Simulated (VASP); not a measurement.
CaO:

```
Ca O
1.0
     3.98084    0.00000    0.00000
    -1.99042    3.44751    0.00000
     0.00000    0.00000    4.77044
Ca O
2 2
Direct
  0.33333 0.66667 0.93750
  0.66667 0.33333 0.43750
  0.33333 0.66667 0.43750
  0.66667 0.33333 0.93750
```

Base run:

* Program: VASP 6.6.1
* Functional: PBE
* Potentials or basis: VASP PAW PBE potentials, release 64 (Ca_sv, O)
* Cutoff: 520 eV
* k mesh: 6 × 6 × 4
* Occupations: gaussian, width 0.01 eV
* Spin: no spin polarisation

Its results: band gap on the k mesh 3.19 eV; pressure 2.3 GPa.

Q: The run is repeated on the same cell with these changes: functional from PBE to r2SCAN. What comes out?

A: Band gap on the k mesh 3.61 eV; pressure 1.0 GPa.

Caveats: the structure was generated, so it needn't be the stable form of CaO; the PAW data sets were made with another functional, which shifts forces and pressure a little (at least some runs).

Wall-clock times with 4 atoms in the input: PBE single point, 20 s; r2SCAN single point, 87 s. They ran on one MPI rank of AMD EPYC 9R45 (Zen 5). Launch command: `mpirun -np 1 vasp_std > vasp.out`. Each time covers all that its run computed. The hosts were shared with other jobs.
